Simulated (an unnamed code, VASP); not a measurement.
## One calculation of SiC, two programs

```
Si C
1.0
     0.00000    2.18985    2.18985
     2.18985    0.00000    2.18985
     2.18985    2.18985    0.00000
Si C
1 1
Direct
  0.75000 0.75000 0.75000
  0.00000 0.00000 0.00000
```

Alike in both runs: task single point; functional LDA; k mesh 11 × 11 × 11; occupations fermi-dirac, width 0.01 eV; no spin polarisation.

```csv
,VASP,unnamed code
version,VASP 6.6.1,unnamed code
potentials or method,"VASP PAW LDA potentials, release 64 (Si, C), cutoff 600 eV",plane-wave PAW DFT
valence electrons in the cell,8,8
```

VASP gave:

```
gap on the k mesh at the Fermi level (eV) : 1.41
```

Problem. Estimate the unnamed code's values.

Solution. gap on the k mesh at the Fermi level (eV): 1.42.

LDA's correlation is that of Perdew and Zunger in VASP and of Perdew and Wang (1992) in the unnamed code.

Run times:

- unnamed code: 2.3 s of wall time on 8 threads of an Intel Xeon at 2.5 GHz (Skylake/Cascade Lake), started by `dft run input.yaml --threads 8 --pin off --max-ram 19783MiB --backend cpu --events-out ev --progress --plain --runs-dir out`.

Each time is that of a single run on a shared host, so it is rough. A run may also have computed things that aren't shown. The unnamed code was a development build. These times show the scale of the cost.
